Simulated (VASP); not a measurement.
Set up this calculation in VASP 6.6.1, as the native input.

```
Task                   : single point
Functional             : PBE
Potentials or basis    : VASP PAW PBE potentials, release 64 (Si, B)
Cutoff                 : 500 eV
k mesh                 : 5 × 5 × 5
Occupations            : gaussian, width 0.2 eV
Spin                   : no spin polarisation
Dipole correction      : no
Further INCAR settings : ALGO = Normal; EDIFF = 1e-06; NBANDS = 18
```

The structure of Si4B lies in POSCAR:

```
Si4B
1.0
    2.4246271127      1.3998591176      4.1191250937
   -2.4246271127      1.3998591176      4.1191250937
    0.0000000000     -2.7997182309      4.1191250951
Si B
4 1
Direct
    0.0000000000      0.0000000000      0.5000000000
    0.5000000000      0.0000000000      0.0000000000
    0.0000000000      0.5000000000      0.0000000000
    0.0000000000      0.0000000000      0.0000000000
    0.5000000000      0.5000000000      0.5000000000
```

The cell was generated, and may not be a known phase.

These files were run (other wordings do the same):

INCAR

```
  ALGO = Normal
  EDIFF = 1E-6
  ENCUT = 500
  GGA = PE
  GGA_COMPAT = False
  ISIF = 2
  ISMEAR = 0
  LASPH = True
  LCHARG = False
  LREAL = False
  LWAVE = False
  NBANDS = 18
  NELM = 120
  PREC = Accurate
  SIGMA = 0.2
```

KPOINTS

```
k-points
0
Gamma
  5 5 5
```

Potentials or basis: VASP PAW PBE potentials, release 64 (Si, B).

Command:

```console
$ cat potpaw_PBE.64/Si/POTCAR potpaw_PBE.64/B/POTCAR > POTCAR
$ mpirun -np 1 vasp_std > vasp.out
```

It gave:

* Pressure: 0.4 GPa
* Band gap on the k mesh: zero (an odd number of electrons rules out a gap without spin polarisation)

Caveat: an odd number of electrons without spin polarisation forces a metal; a magnetic or distorted state may lie lower.

It took 22 s on 1 thread of Intel Xeon 8481C, on a shared host, peak memory 0.2 GiB.
